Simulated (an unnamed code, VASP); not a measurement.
One calculation of Mg5CdSe6, two programs

INCAR

```
SYSTEM = Mg5CdSe6
PREC = Accurate
ENCUT = 520
EDIFF = 1E-6
ISMEAR = 0
SIGMA = 0.1
LREAL = .FALSE.
LASPH = .TRUE.
NELM = 60
ALGO = Normal
ISIF = 2
LWAVE = .FALSE.
LCHARG = .FALSE.
GGA = PE
NBANDS = 41
```

Contents of KPOINTS:

```
Automatic mesh
0
G
  4 4 1
  0 0 0
```

Contents of POSCAR:

```
Mg5CdSe6
1.0
    4.2700588000      0.0000000000      0.0000000000
    0.0000000000      4.2700588000      0.0000000000
    0.0000000000      0.0000000000     18.0273042000
Mg Cd Se
5 1 6
Direct
    0.0000000000      0.0000000000      0.6645890000
    0.5000000000      0.5000000000      0.8292230000
    0.5000000000      0.5000000000      0.1707770000
    0.0000000000      0.0000000000      0.3354110000
    0.5000000000      0.5000000000      0.5000000000
    0.0000000000      0.0000000000      0.0000000000
    0.5000000000      0.0000000000      0.7469050000
    0.0000000000      0.5000000000      0.9108540000
    0.5000000000      0.0000000000      0.0891460000
    0.0000000000      0.5000000000      0.2530950000
    0.5000000000      0.0000000000      0.4177070000
    0.0000000000      0.5000000000      0.5822930000
```

Input for the unnamed code:

```yaml
crystal:
  lattice:
    - [4.2700588, 0.0, 0.0]
    - [0.0, 4.2700588, 0.0]
    - [0.0, 0.0, 18.0273042]
  atoms:
    - { symbol: Mg, position: [0.0, 0.0, 0.664589] }
    - { symbol: Mg, position: [0.5, 0.5, 0.829223] }
    - { symbol: Mg, position: [0.5, 0.5, 0.170777] }
    - { symbol: Mg, position: [0.0, 0.0, 0.335411] }
    - { symbol: Mg, position: [0.5, 0.5, 0.5] }
    - { symbol: Cd, position: [0.0, 0.0, 0.0] }
    - { symbol: Se, position: [0.5, 0.0, 0.746905] }
    - { symbol: Se, position: [0.0, 0.5, 0.910854] }
    - { symbol: Se, position: [0.5, 0.0, 0.089146] }
    - { symbol: Se, position: [0.0, 0.5, 0.253095] }
    - { symbol: Se, position: [0.5, 0.0, 0.417707] }
    - { symbol: Se, position: [0.0, 0.5, 0.582293] }
basis:
  ecutwfc: 420
kpoints:
  mp_grid: { grid: [4, 4, 1] }
hamiltonian:
  xc: pbe
scf:
  occupations: { method: gaussian, width: 0.1 }
  lower_state_search: "off"
output:
  forces: true
  stress: true
  eigenvalues: true
```

Alike in both runs: task single point; functional PBE; k mesh 4 × 4 × 1; occupations gaussian, width 0.1 eV; no spin polarisation.

|  | VASP | unnamed code |
| --- | --- | --- |
| version | VASP 6.6.1 | unnamed code |
| potentials or method | VASP PAW PBE potentials, release 64 (Mg, Cd, Se) | scalar-relativistic, plane waves, PAW |
| plane-wave cutoff (eV) | 520 | 420 |
| valence electrons in the cell | 58 | 166 |

|  | VASP | unnamed code | unnamed code less VASP |
| --- | --- | --- | --- |
| gap on the k mesh at the Fermi level (eV) | 1.99 | 1.99 | +0.004 |
| least direct gap on the mesh (eV) | 1.99 | 1.99 | +0.004 |
| pressure (GPa) | 0.0 | 0.0 | 0.00 |
| traceless stress, the component that is largest in VASP (GPa) | -0.07 | -0.08 | -0.004 |
| rms of the force components (eV/Å) | 0.011 | 0.002 | -0.0083 |

Atom by atom the forces differ by 0.009 eV/Å (rms over components). With one functional, cell and mesh, what is left measures potentials, basis and numerics. VASP's potentials hold 58 valence electrons a cell and the unnamed code's 166, so a difference there can come from the potentials and not from the codes.

Run times:

- unnamed code: 3.9 s of wall time on 4 threads of an Arm Neoverse V1, started by `dft run input.yaml --threads 4 --pin off --max-ram 8192MiB --backend cpu --events-out ev --progress --plain --runs-dir out`.

Each run was timed once on a host shared with other jobs, which can slow it. A time includes anything else that the run computed. The unnamed code was a development build. These times show the scale of the cost.
